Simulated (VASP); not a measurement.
# WSO in VASP: further runs

WSO is run at these levels: PBE; tasks: single point.

Program: VASP 6.6.1. These are calculated values, not measurements. Logs are shortened: lines on timing, memory, paths and dates and some standing lists are left out, and cuts for length are marked.

### Step 1. The cell of the first run

The cell holds a slab with vacuum, 3 atoms: a = 2.992 Å, b = 2.992 Å, c = 30.212 Å, α = 90.00°, β = 90.00°, γ = 120.00°.

### Step 2. Single point, PBE

INCAR

```
SYSTEM = WSO
ALGO     = Normal         ! electronic algorithm
DIPOL    = 0.5 0.5 0.298
EDIFF    = 1E-6           ! SCF threshold, eV
ENCUT    = 520            ! plane-wave cutoff, eV
GGA      = PE             ! functional
IDIPOL   = 3            
ISIF     = 2              ! what is computed and relaxed
ISMEAR   = -1             ! smearing method
LASPH    = .TRUE.         ! aspherical terms in the spheres
LCHARG   = .FALSE.        ! write CHGCAR
LDIPOL   = .TRUE.       
LREAL    = .FALSE.        ! projectors in reciprocal space
LWAVE    = .FALSE.        ! write WAVECAR
NBANDS   = 20             ! bands
NELM     = 100            ! most SCF steps
PREC     = Accurate       ! precision mode
SIGMA    = 0.02           ! smearing width, eV
```

KPOINTS

```
k-points
0
G
  12 12 1
  0 0 0
```

POSCAR

```
WSO
1.0
    2.9920685194      0.0000000000      0.0000000000
   -1.4960342597      2.5912073477      0.0000000000
    0.0000000000      0.0000000000     30.2124244000
W O S
1 1 1
Direct
    0.3333333333      0.6666666667      0.3030705819
    0.6666666667      0.3333333333      0.3412662996
    0.6666666667      0.3333333333      0.2493351934
```

Potentials or basis: VASP PAW PBE potentials, release 64 (W_sv, O, S).

Launch:

```console
$ cat potpaw_PBE.64/W_sv/POTCAR potpaw_PBE.64/O/POTCAR potpaw_PBE.64/S/POTCAR > POTCAR
$ mpirun -np 1 vasp_std > vasp.out
```

OUTCAR:

```text
SYSTEM = WSO
   EDIFF = 1E-6
   ENCUT = 520
   GGA = PE
   ISIF = 2
   ISMEAR = -1
   LASPH = .TRUE.
   LREAL = .FALSE.
   NELM = 100
   PREC = Accurate

 ion  position               nearest neighbor table
   1  0.333  0.667  0.303-   2 2.08   2 2.08   2 2.08   3 2.37   3 2.37   3 2.37
   2  0.667  0.333  0.341-   1 2.08   1 2.08   1 2.08
   3  0.667  0.333  0.249-   1 2.37   1 2.37   1 2.37

  LATTYP: Found a hexagonal cell.
 ALAT       =     2.9920685194
 C/A-ratio  =    10.0975041862

  Lattice vectors:

 A1 = (   2.9920685194,   0.0000000000,   0.0000000000)
 A2 = (  -1.4960342597,   2.5912073477,   0.0000000000)
 A3 = (   0.0000000000,   0.0000000000,  30.2124244000)

Analysis of symmetry for initial positions (statically):
=====================================================================
 Subroutine PRICEL returns:
 Original cell was already a primitive cell.

 Routine SETGRP: Setting up the symmetry group for a
 hexagonal supercell.

 Subroutine GETGRP returns: Found  6 space group operations
 (whereof  6 operations were pure point group operations)
 out of a pool of 24 trial point group operations.

The static configuration has the point symmetry C_3v.

Analysis of symmetry for dynamics (positions and initial velocities):
=====================================================================
 Subroutine PRICEL returns:
 Original cell was already a primitive cell.

 Routine SETGRP: Setting up the symmetry group for a
 hexagonal supercell.

 Subroutine GETGRP returns: Found  6 space group operations
 (whereof  6 operations were pure point group operations)
 out of a pool of 24 trial point group operations.

The dynamic configuration has the point symmetry C_3v.

 Subroutine INISYM returns: Found  6 space group operations
 (whereof  6 operations are pure point group operations),
 and found     1 'primitive' translations

----------------------------------------------------------------------------------------

                                     Primitive cell

  volume of cell :     234.2390

  direct lattice vectors                    reciprocal lattice vectors
     2.992068519  0.000000000  0.000000000     0.334216945  0.192960243  0.000000000
    -1.496034260  2.591207348  0.000000000     0.000000000  0.385920486  0.000000000
     0.000000000  0.000000000 30.212424400     0.000000000  0.000000000  0.033098966

  length of vectors
     2.992068519  2.992068519 30.212424400     0.385920486  0.385920486  0.033098966

  position of ions in fractional coordinates (direct lattice)
     0.333333333  0.666666667  0.303070582
     0.666666667  0.333333333  0.341266300
     0.666666667  0.333333333  0.249335193

  ion indices of the primitive-cell ions
   primitive index   ion index
                 1           1
                 2           2
                 3           3

----------------------------------------------------------------------------------------

 KPOINTS: k-points

Automatic generation of k-mesh.
 Grid dimensions read from file:
 generate k-points for:   12   12    1

 Generating k-lattice:

  Cartesian coordinates                     Fractional coordinates (reciprocal lattice)
     0.027851412  0.016080020  0.000000000     0.083333333  0.000000000  0.000000000
     0.000000000  0.032160041  0.000000000     0.000000000  0.083333333  0.000000000
     0.000000000  0.000000000  0.033098966     0.000000000  0.000000000  1.000000000

  Length of vectors
     0.032160041  0.032160041  0.033098966

  Shift w.r.t. Gamma in fractional coordinates (k-lattice)
     0.000000000  0.000000000  0.000000000

 Subroutine IBZKPT returns following result:
 ===========================================

 Found     19 irreducible k-points:

 Following reciprocal coordinates:
            Coordinates               Weight
  0.000000  0.000000  0.000000      1.000000
  0.083333 -0.000000  0.000000      6.000000
  0.166667 -0.000000  0.000000      6.000000
  0.250000 -0.000000  0.000000      6.000000
  0.333333 -0.000000  0.000000      6.000000
  0.416667 -0.000000  0.000000      6.000000
[... 11 lines left out ...]
  0.333333  0.250000  0.000000     12.000000
  0.333333  0.333333  0.000000      2.000000
   k-points           NKPTS =     19   k-points in BZ     NKDIM =     19   number of bands    NBANDS=     20
   number of dos      NEDOS =    301   number of ions     NIONS =      3
   total plane-waves  NPLWV = 138240
   dimension x,y,z NGX =    24 NGY =   24 NGZ =  240
   dimension x,y,z NGXF=    48 NGYF=   48 NGZF=  480
   ions per type =               1   1   1
   NGX,Y,Z   is equivalent  to a cutoff of  13.33, 13.33, 13.21 a.u.
   NGXF,Y,Z  is equivalent  to a cutoff of  26.67, 26.67, 26.41 a.u.
 SYSTEM =  WSO
   PREC   = accura    normal or accurate (medium, high low for compatibility)
   ISTART =      0    job   : 0-new  1-cont  2-samecut
   ICHARG =      2    charge: 1-file 2-atom 10-const
   ISPIN  =      1    spin polarized calculation?
   LNONCOLLINEAR =      F non collinear calculations
   LSORBIT =      F    spin-orbit coupling
   LASPH  =      T    aspherical Exc in radial PAW
   ENCUT  =  520.0 eV  38.22 Ry    6.18 a.u.   5.56  5.56 56.18*2*pi/ulx,y,z
   NELM   =    100;   NELMIN=  2; NELMDL= -5     # of ELM steps
   EDIFF  = 0.1E-05   stopping-criterion for ELM
   LREAL  =      F    real-space projection
   EDIFFG = 0.1E-04   stopping-criterion for IOM
   NSW    =      0    number of steps for IOM
   IBRION =     -1    ionic relax: 0-MD 1-quasi-New 2-CG
   NFREE  =      0    steps in history (QN), initial steepest desc. (CG)
   ISIF   =      2    stress and relaxation
   ISYM   =      2    0-nonsym 1-usesym 2-fastsym
   POTIM  = 0.5000    time-step for ionic-motion
   TEBEG  =    0.0;   TEEND  =   0.0 temperature during run
   PSTRESS=    0.0 pullay stress
   NELECT =      26.0000    total number of electrons
   NUPDOWN=      -1.0000    fix difference up-down
   EMIN   =  10.00;   EMAX   =-10.00  energy-range for DOS
   EFERMI =   0.00;   METHOD = LEGACY
   ISMEAR =    -1;   SIGMA  =   0.02  broadening in eV -4-tet -1-fermi 0-gaus
   EFERMI_NEDOS =   21; number of points for ismear=-14 and -15
   IALGO  =     38    algorithm
   IMIX   =      4    mixing-type and parameters
     AMIX     =   0.40;   BMIX     =  1.00
     AMIX_MAG =   1.60;   BMIX_MAG =  1.00
  volume/ion in A,a.u.               =      78.08       526.91
  Fermi-wavevector in a.u.,A,eV,Ry     =   0.786767  1.486774  8.422040  0.619002
  Thomas-Fermi vector in A             =   1.891372
   LORBIT       =      0    0 simple, 1 ext, 2 COOP (PROOUT), +10 PAW based schemes
   GGA     = PE    functional components
   LHFCALC =     F    Hartree Fock is set to
   AEXX    =    0.0000 exact exchange contribution
   IVDW    =     0    specifies the selected vdW correction
   LEPSILON=     F    determine dielectric tensor
   LRPA    =     F    only Hartree local field effects (RPA)
 non-spin polarized calculation
  energy-cutoff  :      520.00
  volume of cell :      234.24
 maximum number of plane-waves:      6405
 NGX is ok and might be reduce to    24
   NGX = 11   NGY = 11   NGZ =113

 number of electron      26.0000004 magnetization

 dipolmoment           0.000000      0.000000      0.069794 electrons x Angstroem

 Free energy of the ion-electron system (eV)
  ---------------------------------------------------
  ext. energy  EPLUGINS =         0.00000000
  ---------------------------------------------------
  free energy    TOTEN  =       -25.83467139 eV

  energy without entropy =      -25.83467139  energy(sigma->0) =      -25.83467139

 E-fermi :  -2.7546     XC(G=0):  -2.4228

 val. band max:       -3.2027519521   @ k =   0.0000   0.0000   0.0000
 cond. band min:      -1.6580320008   @ k =   0.3333   0.3333   0.0000
 fundamental gap:      1.5447199513
 Fermi energy:        -2.7546486947

 k-point     1 :       0.0000    0.0000    0.0000
  band No.  band energies     occupation
      1     -78.1380      2.00000
      2     -42.4502      2.00000
      3     -42.0804      2.00000
      4     -42.0804      2.00000
      5     -22.8299      2.00000
      6     -18.3886      2.00000
[... 12 lines left out ...]
     19       1.2658      0.00000
     20       1.8016      0.00000

 k-point     2 :       0.0833   -0.0000    0.0000
  band No.  band energies     occupation
      1     -78.1353      2.00000
      2     -42.4418      2.00000
      3     -42.1253      2.00000
      4     -42.0902      2.00000
      5     -22.7764      2.00000
      6     -18.3118      2.00000
[... 12 lines left out ...]
     19       1.5254      0.00000
     20       1.9694      0.00000

 k-point     3 :       0.1667   -0.0000    0.0000
  band No.  band energies     occupation
      1     -78.1279      2.00000
      2     -42.4190      2.00000
      3     -42.2462      2.00000
      4     -42.1169      2.00000
      5     -22.6405      2.00000
      6     -18.0797      2.00000
[... 12 lines left out ...]
     19       2.2643      0.00000
     20       2.5288      0.00000

 k-point     4 :       0.2500   -0.0000    0.0000
  band No.  band energies     occupation
      1     -78.1179      2.00000
      2     -42.4141      2.00000
      3     -42.3812      2.00000
      4     -42.1533      2.00000
      5     -22.4797      2.00000
      6     -17.7004      2.00000
[... 12 lines left out ...]
     19       3.0976      0.00000
     20       3.4376      0.00000

 k-point     5 :       0.3333   -0.0000    0.0000
  band No.  band energies     occupation
      1     -78.1079      2.00000
      2     -42.5676      2.00000
      3     -42.3536      2.00000
      4     -42.1893      2.00000
      5     -22.3474      2.00000
      6     -17.2256      2.00000
[... 12 lines left out ...]
     19       4.0147      0.00000
     20       4.2566      0.00000

 k-point     6 :       0.4167   -0.0000    0.0000
  band No.  band energies     occupation
      1     -78.1006      2.00000
      2     -42.6805      2.00000
      3     -42.3303      2.00000
      4     -42.2155      2.00000
      5     -22.2677      2.00000
      6     -16.7906      2.00000
[... 12 lines left out ...]
     19       4.2280      0.00000
     20       5.3376      0.00000

 k-point     7 :       0.5000   -0.0000    0.0000
  band No.  band energies     occupation
      1     -78.0979      2.00000
      2     -42.7214      2.00000
      3     -42.3217      2.00000
      4     -42.2251      2.00000
      5     -22.2420      2.00000
      6     -16.6050      2.00000
[... 12 lines left out ...]
     19       5.0025      0.00000
     20       5.2547      0.00000
[... 162 lines left out ...]
 k-point    15 :       0.3333    0.1667    0.0000
  band No.  band energies     occupation
      1     -78.0979      2.00000
      2     -42.6427      2.00000
      3     -42.3223      2.00000
      4     -42.3090      2.00000
      5     -22.2262      2.00000
      6     -16.6139      2.00000
[... 12 lines left out ...]
     19       5.0496      0.00000
     20       5.9983      0.00000

 k-point    16 :       0.4167    0.1667    0.0000
  band No.  band energies     occupation
      1     -78.0955      2.00000
      2     -42.6699      2.00000
      3     -42.3269      2.00000
      4     -42.3140      2.00000
      5     -22.2030      2.00000
      6     -16.4429      2.00000
[... 12 lines left out ...]
     19       5.9572      0.00000
     20       6.2844      0.00000

 k-point    17 :       0.2500    0.2500    0.0000
  band No.  band energies     occupation
      1     -78.0979      2.00000
      2     -42.6054      2.00000
      3     -42.3490      2.00000
      4     -42.3215      2.00000
      5     -22.2210      2.00000
      6     -16.6168      2.00000
[... 12 lines left out ...]
     19       5.0852      0.00000
     20       5.8702      0.00000

 k-point    18 :       0.3333    0.2500    0.0000
  band No.  band energies     occupation
      1     -78.0942      2.00000
      2     -42.6135      2.00000
      3     -42.4120      2.00000
      4     -42.3100      2.00000
      5     -22.1807      2.00000
      6     -16.3458      2.00000
[... 12 lines left out ...]
     19       6.4299      0.00000
     20       6.5297      0.00000

 k-point    19 :       0.3333    0.3333    0.0000
  band No.  band energies     occupation
      1     -78.0928      2.00000
      2     -42.5693      2.00000
      3     -42.4831      2.00000
      4     -42.3058      2.00000
      5     -22.1639      2.00000
      6     -16.2406      2.00000
[... 12 lines left out ...]
     19       6.4348      0.00000
     20       7.7078      0.00000

------------------------ aborting loop because EDIFF is reached ----------------------------------------

 vacuum level on the upper side and lower side of the slab       (xc-potential included)         0.793        -0.809

  FORCE on cell =-STRESS in cart. coord.  units (eV):
  Direction    XX          YY          ZZ          XY          YZ          ZX
  --------------------------------------------------------------------------------------
  -------------------------------------------------------------------------------------
  Total        1.1217551      1.1217551      1.1639361      0.0000000      0.0000000     -0.0000000
  in kB        7.6727203      7.6727203      7.9612352      0.0000000      0.0000000     -0.0000000
  external PRESSURE =       7.7688919 kB  Pullay stress =       0.0000000 kB

 VOLUME and BASIS-vectors are now :
 -----------------------------------------------------------------------------
  energy-cutoff  :      520.00
  volume of cell :      234.24
      direct lattice vectors                 reciprocal lattice vectors
     2.992068519  0.000000000  0.000000000     0.334216945  0.192960243  0.000000000
    -1.496034260  2.591207348  0.000000000     0.000000000  0.385920486  0.000000000
     0.000000000  0.000000000 30.212424400     0.000000000  0.000000000  0.033098966

 POSITION                                       TOTAL-FORCE (eV/Angst)
 -----------------------------------------------------------------------------------
     -0.00000      1.72747      9.15650         0.000000      0.000000     -0.152880
      1.49603      0.86374     10.31048         0.000000     -0.000000      0.522694
      1.49603      0.86374      7.53302        -0.000000      0.000000     -0.369814
 -----------------------------------------------------------------------------------
    total drift:                               -0.000000      0.000000     -0.000092

  FREE ENERGIE OF THE ION-ELECTRON SYSTEM (eV)
  ---------------------------------------------------
  free  energy   TOTEN  =       -25.8346713873 eV

  energy  without entropy=      -25.8346713873  energy(sigma->0) =      -25.83467139

 vacuum level on the upper side and lower side of the slab         3.162         1.533
```

Run time: 2.9 min. Hardware: 1 thread of Intel Xeon Platinum 8259CL at 2.50GHz (Skylake/Cascade Lake), shared host; peak memory 0.42 GiB.

Results:

- Free energy: -25.8347 eV
- Largest force: 0.523 eV/Å
- Band gap on the k mesh: 1.54 eV (least direct gap 2.37 eV)

Forces in eV/Å, atoms in the order of the input:
```
W    0.000  0.000 -0.153
O    0.000  0.000  0.523
S    0.000  0.000 -0.370
```

Caveat: spin-orbit coupling is left out, which moves the levels of the heavy elements.

### Step 3. Single point, PBE (strain +1.0%)

INCAR

```
PREC = Accurate ; ENCUT = 520
EDIFF = 1E-6 ; ISMEAR = -1
SIGMA = 0.02 ; LREAL = F
LASPH = T ; NELM = 60
ALGO = Normal ; ISIF = 2
LWAVE = F ; LCHARG = F
LDIPOL = T ; IDIPOL = 3
DIPOL = 0.5 0.5 0.298 ; GGA = PE
NBANDS = 20
```

KPOINTS

```
regular mesh
0
Gamma
  12 12 1
```

POSCAR

```
WSO
1.0
    3.0219892046      0.0000000000      0.0000000000
   -1.5109946023      2.6171194212      0.0000000000
    0.0000000000      0.0000000000     30.2124244000
W O S
1 1 1
Direct
    0.3333333333      0.6666666667      0.3030679408
    0.6666666667      0.3333333333      0.3409572312
    0.6666666667      0.3333333333      0.2496469029
```

Potentials or basis: VASP PAW PBE potentials, release 64 (W_sv, O, S).

Launch:

```console
$ cat potpaw_PBE.64/W_sv/POTCAR potpaw_PBE.64/O/POTCAR potpaw_PBE.64/S/POTCAR > POTCAR
$ mpirun -np 1 vasp_std > vasp.out
```

OUTCAR:

```text
PREC = Accurate
   ENCUT = 520
   EDIFF = 1E-6
   ISMEAR = -1
   LREAL = F
   LASPH = T
   NELM = 60
   ISIF = 2
   GGA = PE

 ion  position               nearest neighbor table
   1  0.333  0.667  0.303-   2 2.09   2 2.09   2 2.09   3 2.38   3 2.38   3 2.38
   2  0.667  0.333  0.341-   1 2.09   1 2.09   1 2.09
   3  0.667  0.333  0.250-   1 2.38   1 2.38   1 2.38

  LATTYP: Found a hexagonal cell.
 ALAT       =     3.0219892046
 C/A-ratio  =     9.9975288972

  Lattice vectors:
[... 624 lines left out ...]

  FORCE on cell =-STRESS in cart. coord.  units (eV):
  Direction    XX          YY          ZZ          XY          YZ          ZX
  --------------------------------------------------------------------------------------
  -------------------------------------------------------------------------------------
  Total       -0.1031807     -0.1031807      1.1136499      0.0000000      0.0000000      0.0000000
  in kB       -0.6918421     -0.6918421      7.4671907      0.0000000      0.0000000      0.0000000
  external PRESSURE =       2.0278355 kB  Pullay stress =       0.0000000 kB

 VOLUME and BASIS-vectors are now :
 -----------------------------------------------------------------------------
  energy-cutoff  :      520.00
  volume of cell :      238.95
      direct lattice vectors                 reciprocal lattice vectors
     3.021989205  0.000000000  0.000000000     0.330907866  0.191049746  0.000000000
    -1.510994602  2.617119421  0.000000000     0.000000000  0.382099491  0.000000000
     0.000000000  0.000000000 30.212424400     0.000000000  0.000000000  0.033098966

 POSITION                                       TOTAL-FORCE (eV/Angst)
 -----------------------------------------------------------------------------------
     -0.00000      1.74475      9.15642        -0.000000      0.000000     -0.137175
      1.51099      0.87237     10.30114         0.000000      0.000000      0.498530
      1.51099      0.87237      7.54244        -0.000000     -0.000000     -0.361355
 -----------------------------------------------------------------------------------
    total drift:                               -0.000000      0.000000     -0.000041

  FREE ENERGIE OF THE ION-ELECTRON SYSTEM (eV)
  ---------------------------------------------------
  free  energy   TOTEN  =       -25.8373198029 eV

  energy  without entropy=      -25.8373198029  energy(sigma->0) =      -25.83731980

 vacuum level on the upper side and lower side of the slab         3.085         1.533
```

Run time: 2.7 min. Hardware: 1 thread of Intel Xeon Platinum 8259CL at 2.50GHz (Skylake/Cascade Lake), shared host; peak memory 0.41 GiB.

Results:

* Free energy: -25.8373 eV
* Largest force: 0.499 eV/Å
* Band gap on the k mesh: 1.32 eV (least direct gap 2.23 eV)

Forces in eV/Å, atoms in the order of the input:
```
W    0.000  0.000 -0.137
O    0.000  0.000  0.499
S    0.000  0.000 -0.361
```

Caveat: the cell differs from its parent crystal (strain +1.0%); spin-orbit coupling is left out, which moves the levels of the heavy elements.
